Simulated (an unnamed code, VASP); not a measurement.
# SnO in VASP and in the unnamed code

```
CELL_PARAMETERS angstrom
3.82016 0.00000 0.00000
0.00000 3.82016 0.00000
0.00000 0.00000 22.22608
ATOMIC_POSITIONS crystal
Sn 0.75000 0.25000 0.20246
Sn 0.25000 0.75000 0.30878
Sn 0.62500 0.12500 0.48875
Sn 0.12500 0.62500 0.59507
O 0.25000 0.25000 0.25562
O 0.75000 0.75000 0.25562
O 0.12500 0.12500 0.54191
O 0.62500 0.62500 0.54191
```

Alike in both runs: task single point; functional PBE; dispersion D3(BJ); k mesh 7 × 7 × 1; occupations gaussian, width 0.05 eV; no spin polarisation.

|  | VASP | unnamed code |
| --- | --- | --- |
| version | VASP 6.6.1 | unnamed code |
| potentials or method | VASP PAW PBE potentials, release 64 (Sn_d, O) | scalar-relativistic, plane waves, PAW |
| plane-wave cutoff (eV) | 520 | 420 |
| valence electrons in the cell | 80 | 80 |

```tsv
	VASP	unnamed code	unnamed code less VASP
gap on the k mesh at the Fermi level (eV)	2.52	2.54	+0.012
least direct gap on the mesh (eV)	2.54	2.59	+0.044
rms of the force components (eV/Å)	0.056	0.026	-0.0303
```

Cost of the runs:

|  | VASP | unnamed code |
| --- | --- | --- |
| wall time | not given | 14 s |
| run on | 1 core | 2 threads |
| processor | Intel Xeon 6975P-C (Granite Rapids) | Intel Xeon Platinum 8259CL (Skylake/Cascade Lake) |
| launch command | `mpirun -np 1 vasp_std > vasp.out` | `dft run input.yaml --threads 2 --pin off --max-ram 6144MiB --backend cpu --events-out ev --progress --plain --runs-dir out` |

Each time is that of a single run on a host shared with other jobs, which can slow it. A run may also have computed things that aren't shown. The unnamed code was a development build. These times show the scale of the cost.
